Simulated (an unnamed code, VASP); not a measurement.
**InAs: VASP beside the unnamed code**

```xyz
2
Lattice="0.0266 3.0401 3.0135 3.0401 0.0266 3.0135 3.0667 3.0667 0.0000" Properties=species:S:1:pos:R:3 pbc="T T T"
In    0.0000    0.0000    0.0095
As    1.5334    1.5334    1.4973
```

Change from the starting cell: strained cell.

Alike in both runs: functional PBEsol; k mesh 10 × 10 × 10; occupations gaussian, width 0.1 eV; no spin polarisation.

The unnamed code relaxed the structure, and its values are those at the end. VASP's run is a single point on that final structure, the one shown.

|  | VASP | unnamed code |
| --- | --- | --- |
| version | VASP 6.6.1 | unnamed code |
| potentials or method | VASP PAW PBE potentials, release 64 (In_d, As) | scalar-relativistic, plane waves, PAW |
| plane-wave cutoff (eV) | 500 | 600 |
| valence electrons in the cell | 18 | 28 |

```csv
,VASP,unnamed code,unnamed code less VASP
gap on the k mesh at the Fermi level (eV),none,none,-
pressure (GPa),0.8,0.7,-0.08
```

VASP's potentials were made for PBE, not for PBEsol, and the unnamed code warns of the same on its side. A gap of «none» marks a metal or a gap that the smearing closes. With one functional, cell and mesh, what is left measures potentials, basis and numerics. VASP's potentials hold 18 valence electrons a cell and the unnamed code's 28, so a difference there can come from the potentials and not from the codes. The unnamed code's warnings: stress scf threshold loose.

How long it took:

- unnamed code: 21 s of wall time on 3 threads of an Intel Xeon at 2.3 GHz, started by `dft run input.yaml --threads 3 --pin off --max-ram 6144MiB --backend cpu --events-out ev --progress --plain --runs-dir out`.

Each run was timed once on a shared host, so it is rough. The unnamed code's time covers its whole relaxation, of 2 steps. The unnamed code was a development build.
